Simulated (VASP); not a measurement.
# GaN (P6_3mc) in VASP: vibrations by perturbation theory with PBE

Aim: the vibrations by perturbation theory of GaN with PBE.

Everything below comes from runs of VASP 6.6.1. Logs are shortened: lines on timing, memory, paths and dates and some standing lists are left out, and cuts for length are marked.

**1. The cell of the first run**

The structure is hexagonal, space group P6_3mc (No. 186). The conventional cell has a = 3.218 Å, b = 3.218 Å, c = 5.243 Å, α = 90.00°, β = 90.00°, γ = 120.00°. Ga (site symmetry 3m) has 4 N at 1.97 to 1.98 Å within 2.6 Å. N (site symmetry 3m) has 4 Ga at 1.97 to 1.98 Å within 2.6 Å.

**2. Vibrations by perturbation theory, PBE**

Input file INCAR:

```
SYSTEM = GaN
  ALGO = Normal
  EDIFF = 1E-8
  ENCUT = 520
  GGA = PE
  IBRION = 8
  ISIF = 2
  ISMEAR = 0
  LASPH = .TRUE.
  LCHARG = .FALSE.
  LEPSILON = .TRUE.
  LREAL = .FALSE.
  LWAVE = .FALSE.
  NBANDS = 26
  NELM = 80
  NSW = 1
  PREC = Accurate
  SIGMA = 0.01
```

Input file KPOINTS:

```
k-points
0
G
  8 8 5
  0 0 0
```

Input file POSCAR:

```
GaN
1.0
    3.2183765907      0.0000000000      0.0000000000
   -1.6091882954      2.7871958865      0.0000000000
    0.0000000000      0.0000000000      5.2429924136
Ga N
2 2
Direct
    0.3333333333      0.6666666667      0.0001327678
    0.6666666667      0.3333333333      0.5001327678
    0.3333333333      0.6666666667      0.3768672322
    0.6666666667      0.3333333333      0.8768672322
```

Potentials or basis: VASP PAW PBE potentials, release 64 (Ga_d, N).

Launch:

```console
$ cat potpaw_PBE.64/Ga_d/POTCAR potpaw_PBE.64/N/POTCAR > POTCAR
$ mpirun -np 1 vasp_std > vasp.out
```

OUTCAR:

```text
SYSTEM = GaN
   EDIFF = 1E-8
   ENCUT = 520
   GGA = PE
   IBRION = 8
   ISIF = 2
   ISMEAR = 0
   LASPH = .TRUE.
   LEPSILON = .TRUE.
   LREAL = .FALSE.
   NELM = 80
   NSW = 1
   PREC = Accurate

 ion  position               nearest neighbor table
   1  0.333  0.667  0.000-   4 1.97   4 1.97   4 1.97   3 1.98
   2  0.667  0.333  0.500-   3 1.97   3 1.97   3 1.97   4 1.98
   3  0.333  0.667  0.377-   2 1.97   2 1.97   2 1.97   1 1.98
   4  0.667  0.333  0.877-   1 1.97   1 1.97   1 1.97   2 1.98

  LATTYP: Found a hexagonal cell.
 ALAT       =     3.2183765907
 C/A-ratio  =     1.6290798376

  Lattice vectors:

 A1 = (   3.2183765907,   0.0000000000,   0.0000000000)
 A2 = (  -1.6091882954,   2.7871958865,   0.0000000000)
 A3 = (   0.0000000000,   0.0000000000,   5.2429924136)

Analysis of symmetry for initial positions (statically):
=====================================================================
 Subroutine PRICEL returns:
 Original cell was already a primitive cell.

 Routine SETGRP: Setting up the symmetry group for a
 hexagonal supercell.

 Subroutine GETGRP returns: Found 12 space group operations
 (whereof  6 operations were pure point group operations)
 out of a pool of 24 trial point group operations.

The static configuration has the point symmetry C_3v.
 The point group associated with its full space group is C_6v.

Analysis of symmetry for dynamics (positions and initial velocities):
=====================================================================
 Subroutine PRICEL returns:
 Original cell was already a primitive cell.

 Routine SETGRP: Setting up the symmetry group for a
 hexagonal supercell.

 Subroutine GETGRP returns: Found 12 space group operations
 (whereof  6 operations were pure point group operations)
 out of a pool of 24 trial point group operations.

The dynamic configuration has the point symmetry C_3v.
 The point group associated with its full space group is C_6v.

 Subroutine INISYM returns: Found 12 space group operations
 (whereof  6 operations are pure point group operations),
 and found     1 'primitive' translations

----------------------------------------------------------------------------------------

                                     Primitive cell

  volume of cell :      47.0309

  direct lattice vectors                    reciprocal lattice vectors
     3.218376591  0.000000000  0.000000000     0.310715658  0.179391769  0.000000000
    -1.609188295  2.787195887  0.000000000     0.000000000  0.358783538  0.000000000
     0.000000000  0.000000000  5.242992414     0.000000000  0.000000000  0.190730774

  length of vectors
     3.218376591  3.218376591  5.242992414     0.358783538  0.358783538  0.190730774

  position of ions in fractional coordinates (direct lattice)
     0.333333333  0.666666667  0.000132768
     0.666666667  0.333333333  0.500132768
     0.333333333  0.666666667  0.376867232
     0.666666667  0.333333333  0.876867232

  ion indices of the primitive-cell ions
   primitive index   ion index
                 1           1
                 2           2
                 3           3
                 4           4

----------------------------------------------------------------------------------------

 KPOINTS: k-points

Automatic generation of k-mesh.
 Grid dimensions read from file:
 generate k-points for:    8    8    5

 Generating k-lattice:

  Cartesian coordinates                     Fractional coordinates (reciprocal lattice)
     0.038839457  0.022423971  0.000000000     0.125000000  0.000000000  0.000000000
     0.000000000  0.044847942  0.000000000     0.000000000  0.125000000  0.000000000
     0.000000000  0.000000000  0.038146155     0.000000000  0.000000000  0.200000000

[... 846 lines left out ...]
  free energy    TOTEN  =        -0.71705522 eV

  energy without entropy =       -0.71705522

------------------------ aborting loop because EDIFF is reached ----------------------------------------

--------------------------------------- Ionic step        2  -------------------------------------------

------------------------ aborting loop because EDIFF is reached ----------------------------------------

--------------------------------------- Ionic step        3  -------------------------------------------

------------------------ aborting loop because EDIFF is reached ----------------------------------------

 PIEZOELECTRIC TENSOR FIELD DIRECTION 3  (e Angst)
 -----------------------------------------------------------------------------
     1.51378 -0.00000 -0.00000           (  0.11378 -0.00000  0.00000)
    -0.00000  1.51378 -0.00000           ( -0.00000  0.11378  0.00000)
    -0.00000 -0.00000 -3.06954           (  0.00000  0.00000 -0.23316)

 PIEZOELECTRIC TENSOR FIELD DIRECTION 3  (C/m^2)
 -----------------------------------------------------------------------------
     0.51569 -0.00000 -0.00000
    -0.00000  0.51569 -0.00000
    -0.00000 -0.00000 -1.04569

[... ionic steps 4 to 9 ...]

--------------------------------------- Ionic step       10  -------------------------------------------

------------------------ aborting loop because EDIFF is reached ----------------------------------------

[... ionic steps 11 to 11 ...]

--------------------------------------- Ionic step       12  -------------------------------------------

 Free energy of the ion-electron system (eV)
  ---------------------------------------------------
  ---------------------------------------------------
  free energy    TOTEN  =        -0.24751380 eV

  energy without entropy =       -0.24751380

------------------------ aborting loop because EDIFF is reached ----------------------------------------

 INTERNAL STRAIN TENSOR  FOR ION    3  DIRECTION 3   (eV/Angst):
 -----------------------------------------------------------------------------
     4.44204 -0.00000  0.00000
    -0.00000  4.44204 -0.00000
     0.00000  0.00000 -8.35135

 MACROSCOPIC STATIC DIELECTRIC TENSOR (including local field effects in DFT)
 ------------------------------------------------------
           6.097509    -0.000000     0.000000
          -0.000000     6.097509     0.000000
           0.000000     0.000000     6.254100
 ------------------------------------------------------

 PIEZOELECTRIC TENSOR (including local field effects)  for field in x, y, z        (e  Angst)
          XX          YY          ZZ          XY          YZ          ZX
  --------------------------------------------------------------------------------
  x    -0.00000    -0.00000     0.00000     0.00000    -0.00000     1.64029
  y    -0.00000     0.00000     0.00000     0.00000     1.64029    -0.00000
  z     1.51378     1.51378    -3.06954    -0.00000    -0.00000     0.00000

 PIEZOELECTRIC TENSOR (including local field effects)  for field in x, y, z        (C/m^2)
          XX          YY          ZZ          XY          YZ          ZX
  --------------------------------------------------------------------------------
  x    -0.00000    -0.00000     0.00000     0.00000    -0.00000     0.55879
  y    -0.00000     0.00000     0.00000     0.00000     0.55879    -0.00000
  z     0.51569     0.51569    -1.04569    -0.00000    -0.00000     0.00000

 BORN EFFECTIVE CHARGES (including local field effects) (in |e|, cummulative output)
 ---------------------------------------------------------------------------------
 ion    1
    1     2.63745    -0.00000    -0.00000
    2    -0.00000     2.63745     0.00000
    3    -0.00000     0.00000     2.77790
 ion    2
    1     2.63745    -0.00000     0.00000
    2    -0.00000     2.63745    -0.00000
    3     0.00000     0.00000     2.77790
 ion    3
    1    -2.63745     0.00000    -0.00000
    2     0.00000    -2.63745     0.00000
    3    -0.00000    -0.00000    -2.77790
 ion    4
    1    -2.63745     0.00000     0.00000
    2     0.00000    -2.63745    -0.00000
    3     0.00000     0.00000    -2.77790

 INTERNAL STRAIN TENSOR FOR ION    4 for displacements in x,y,z  (eV/Angst):
          X           Y           Z          XY          YZ          ZX
  --------------------------------------------------------------------------------
  x    -0.00000     0.00000     0.00000     8.21968    -0.00000     4.44728
  y     8.21968    -8.21968     0.00000     0.00000     4.75115    -0.00000
  z     4.44204     4.44204    -8.35135    -0.00000     0.00000    -0.00000

 SECOND DERIVATIVES (NOT SYMMETRIZED)
 ------------------------------------
               1X          1Y          1Z          2X          2Y          2Z          3X          3Y          3Z          4X          4Y          4Z
  1X   -11.916264    0.000000   -0.000000    0.339724   -0.000000    0.000000    1.026685   -0.000000   -0.000000   10.549855   -0.000000    0.000000
  1Y     0.000000  -11.916264    0.000000   -0.000000    0.339724    0.000000   -0.000000    1.026685    0.000000   -0.000000   10.549855    0.000000
  1Z     0.000000   -0.000000  -18.436387   -0.000000    0.000000    7.841912   -0.000000    0.000000    5.994093    0.000000    0.000000    4.600382
  2X     0.339724   -0.000000   -0.000000  -11.916264    0.000000    0.000000   10.549855   -0.000000    0.000000    1.026685   -0.000000    0.000000
  2Y    -0.000000    0.339724    0.000000    0.000000  -11.916264    0.000000   -0.000000   10.549855   -0.000000   -0.000000    1.026685    0.000000
  2Z     0.000000    0.000000    7.841912   -0.000000    0.000000  -18.436387   -0.000000   -0.000000    4.600382    0.000000   -0.000000    5.994093
  3X     1.065458   -0.000000   -0.000000   10.586708   -0.000000   -0.000000  -12.268848    0.000000   -0.000000    0.616681   -0.000000   -0.000000
  3Y    -0.000000    1.065458   -0.000000   -0.000000   10.586708    0.000000    0.000000  -12.268848    0.000000   -0.000000    0.616681    0.000000
  3Z     0.000000    0.000000    6.023645    0.000000    0.000000    4.614490    0.000000    0.000000  -16.329906    0.000000    0.000000    5.691770
  4X    10.586708   -0.000000    0.000000    1.065458   -0.000000    0.000000    0.616681   -0.000000    0.000000  -12.268848    0.000000    0.000000
  4Y    -0.000000   10.586708   -0.000000   -0.000000    1.065458   -0.000000   -0.000000    0.616681    0.000000    0.000000  -12.268848    0.000000
  4Z     0.000000    0.000000    4.614490    0.000000   -0.000000    6.023645    0.000000    0.000000    5.691770   -0.000000    0.000000  -16.329906

 Eigenvectors and eigenvalues of the dynamical matrix
 ----------------------------------------------------

   1 f  =   19.616801 THz   123.255994 2PiTHz  654.346039 cm-1    81.128533 meV
             X         Y         Z           dx          dy          dz
     -0.000000  1.858131  0.000696     0.000000   -0.000000    0.026464
      1.609188  0.929065  2.622192     0.000000   -0.000000   -0.026464
     -0.000000  1.858131  1.975912     0.000000   -0.000000   -0.706611
      1.609188  0.929065  4.597408    -0.000000    0.000000    0.706611
[... 71 lines left out ...]
  12 f/i=    0.018937 THz     0.118982 2PiTHz    0.631655 cm-1     0.078315 meV
             X         Y         Z           dx          dy          dz
     -0.000000  1.858131  0.000696     0.048737   -0.643788   -0.000000
      1.609188  0.929065  2.622192     0.048737   -0.643788   -0.000000
     -0.000000  1.858131  1.975912     0.021769   -0.287556   -0.000000
      1.609188  0.929065  4.597408     0.021769   -0.287556   -0.000000

--------------------------------------------------------------------------------------------------------

 MACROSCOPIC STATIC DIELECTRIC TENSOR IONIC CONTRIBUTION
 ------------------------------------------------------
           4.608741    -0.000000     0.000000
          -0.000000     4.608741    -0.000000
           0.000000    -0.000000     5.593355
 ------------------------------------------------------

 ELASTIC MODULI CONTR FROM IONIC RELAXATION (kBar)
 Direction    XX          YY          ZZ          XY          YZ          ZX
 --------------------------------------------------------------------------------
 XX        -484.7853    232.0079    237.3615      0.0000      0.0000     -0.0000
 YY         232.0079   -484.7853    237.3615      0.0000      0.0000      0.0000
 ZZ         237.3615    237.3615   -445.7715     -0.0000     -0.0000      0.0000
 XY           0.0000      0.0000     -0.0000   -358.3966     -0.0000     -0.0000
 YZ          -0.0000     -0.0000     -0.0000     -0.0000   -110.3089      0.0000
 ZX          -0.0000      0.0000      0.0000     -0.0000      0.0000   -120.4661
 --------------------------------------------------------------------------------

 PIEZOELECTRIC TENSOR IONIC CONTR  for field in x, y, z        (C/m^2)
          XX          YY          ZZ          XY          YZ          ZX
  --------------------------------------------------------------------------------
  x    -0.00000     0.00000     0.00000    -0.00000     0.00000    -0.70113
  y     0.00000     0.00000    -0.00000    -0.00000    -0.67092     0.00000
  z    -0.79116    -0.79116     1.48581     0.00000     0.00000    -0.00000
```

Wall time 13 min (1 thread of AMD EPYC 9R45 (Zen 5), shared host); peak memory 0.48 GiB.

Results:

| Item | Value |
| --- | --- |
| Electronic dielectric tensor (diagonal) | 6.10, 6.10, 6.25 |
| Born charges (mean of the diagonal) | Ga +2.68; N -2.68 e |
| Highest phonon frequency at Γ, LO-TO splitting left out | 654 cm⁻¹ |

Phonon frequencies in cm⁻¹ (negative: imaginary):
| q point | frequencies |
| --- | --- |
| (0.000, 0.000, 0.000) | -1 -1 0 135 135 319 498 521 521 529 529 654 |

Electronic dielectric tensor:
```
6.10 0.00 0.00
0.00 6.10 0.00
0.00 0.00 6.25
```

Born effective charge tensors (e):
atom 1, Ga
```
2.64 0.00 0.00
0.00 2.64 0.00
0.00 0.00 2.78
```
atom 2, Ga
```
2.64 0.00 0.00
0.00 2.64 0.00
0.00 0.00 2.78
```
atom 3, N
```
-2.64  0.00  0.00
 0.00 -2.64  0.00
 0.00  0.00 -2.78
```
atom 4, N
```
-2.64  0.00  0.00
 0.00 -2.64  0.00
 0.00  0.00 -2.78
```
